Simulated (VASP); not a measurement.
Input of a VASP 6.6.1 run:

File INCAR:

```
SYSTEM = Mg
ALGO = Normal
EDIFF = 1E-7
EDIFFG = -0.01
ENCUT = 600
GGA = PE
GGA_COMPAT = .FALSE.
IBRION = 2
ISIF = 3
ISMEAR = -1
LASPH = .TRUE.
LCHARG = .FALSE.
LREAL = .FALSE.
LWAVE = .FALSE.
NELM = 120
NELMIN = 4
NSW = 50
PREC = Accurate
PSTRESS = 300.0
SIGMA = 0.05
```

Contents of KPOINTS:

```
k-points
0
G
  15 15 15
  0 0 0
```

POSCAR

```
Mg
1.0
    2.9500000000      0.0000000000      0.0000000000
    0.0000000000      2.9500000000      0.0000000000
    0.0000000000      0.0000000000      2.9500000000
Mg
1
Direct
    0.0000000000      0.0000000000      0.0000000000
```

Potentials or basis: VASP PAW PBE potentials, release 64 (Mg).

Launch:

```console
$ cat potpaw_PBE.64/Mg/POTCAR > POTCAR
$ mpirun -np 1 vasp_std > vasp.out
```

**Question.** Estimate the relaxed cell.

**Answer.** a = 2.555 Å, b = 2.555 Å, c = 2.555 Å, α = 90.00°, β = 90.00°, γ = 90.00°.

**Question.** Predict the relaxed volume.

**Answer.** 16.68 Å³/atom.

Final structure:
```
Mg
1.0
     2.55480    0.00000    0.00000
     0.00000    2.55480    0.00000
     0.00000    0.00000    2.55480
Mg
1
Direct
  0.00000 0.00000 0.00000
```

Caveat: the cell is relaxed towards a set pressure, so the run minimises the enthalpy, not the energy; the volume moved by over 15 % at a fixed basis, so the end points are rough.

Run time: the PBE cell relaxation behind this took 24 s (wall time) on one MPI rank of Intel Xeon (Emerald Rapids). The host was shared, so the time is rough.
